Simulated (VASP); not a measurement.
The system is V.

```xyz
1
Lattice="-1.5144 1.5144 1.5144 1.5144 -1.5144 1.5144 1.5144 1.5144 -1.5144" Properties=species:S:1:pos:R:3 pbc="T T T"
V     0.0000    0.0000    0.0000
```

- Program: VASP 6.6.1
- Task: relaxation of cell and atoms
- Functional: r2SCAN
- Potentials or basis: VASP PAW PBE potentials, release 64 (V_sv)
- Cutoff: 550 eV
- k mesh: 8 × 8 × 8
- Occupations: methfessel-paxton, width 0.02 eV
- Spin: collinear spin, ferromagnetic start
- Starting moments: [1.5] μB

At the start: pressure -8.4 GPa; volume 13.89 Å³/atom.

Task: Where does the relaxation end?

Result: Over 3 steps the energy falls by 19.9 meV/atom and the volume is 13.22 Å³/atom (-4.8 %); space group Im-3m (No. 229, to 0.1 Å) before and after; moment 0.17 μB per cell.

The path:
```
step  energy change (eV)  largest force (eV/Å)  pressure (GPa)  volume (Å³)
   1              0.0000                0.0000           -8.35        13.89
   2              0.0064                0.0000           11.50        12.49
   3             -0.0199                0.0000           -0.08        13.22
```

Final structure:
```
V
1.0
    -1.48951    1.48951    1.48951
     1.48951   -1.48951    1.48951
     1.48951    1.48951   -1.48951
V
1
Direct
  0.00000 0.00000 0.00000
```

Caveat: the k points lie up to 0.37 Å⁻¹ apart in the final cell; a moment this small can come from the mesh or the smearing; the PAW data sets were made with another functional, which shifts forces and pressure a little.

Cost: the r2SCAN cell relaxation behind this took 2.7 min of wall time on one MPI rank of Intel Xeon 8481C. Launch command: `mpirun -np 1 vasp_std > vasp.out`. The host was shared with other jobs.
